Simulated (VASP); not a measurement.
LiH: single point with PBE

The system is LiH.

```
Li H
1.0
     1.40330    0.81020    9.52011
    -1.40330    0.81020    9.52011
     0.00000   -1.62039    9.52011
Li H
4 4
Direct
  0.00000 0.00000 0.00000
  0.50000 0.50000 0.50000
  0.91425 0.91425 0.91425
  0.08575 0.08575 0.08575
  0.79284 0.79284 0.79284
  0.20716 0.20716 0.20716
  0.62383 0.62383 0.62383
  0.37617 0.37617 0.37617
```

The cell was generated, and may not be a known phase.

| Quantity | Value |
| --- | --- |
| Program | VASP 6.6.1 |
| Task | single point |
| Functional | PBE |
| Potentials or basis | VASP PAW PBE potentials, release 64 (Li_sv, H) |
| Cutoff | 520 eV |
| k mesh | 6 × 6 × 6 |
| Occupations | gaussian, width 0.1 eV |
| Spin | no spin polarisation |
| Dipole correction | no |
| Further INCAR settings | ALGO = Normal; EDIFF = 1e-07; NBANDS = 18 |

```
Band gap on the k mesh : 3.62 eV (least direct gap 3.70 eV)
```

Levels at points of the mesh, in eV from the valence-band top:
```
           k point  band 5  band 6  band 7  band 8  band 9  band 10  band 11  band 12
(0.00, 0.00, 0.00)   -5.36   -4.36   -4.34   -2.82    4.71     9.05     9.07    14.08
(0.50, 0.00, 0.00)   -2.36   -2.18   -0.56   -0.54    3.62     4.50     5.22     5.69
(0.50, 0.50, 0.00)   -2.54   -1.55   -1.51    0.00    3.70     4.62     4.91     5.30
(0.50, 0.50, 0.50)   -5.20   -4.98   -3.38   -3.37    5.89     6.07    13.06    13.07
```

Run time: 12 min on 1 thread of Oxide Virtual Turin-like Processor, on a shared host, peak memory 0.66 GiB.

Caveat: the k points lie up to 0.43 Å⁻¹ apart. A k mesh can miss the band edges.
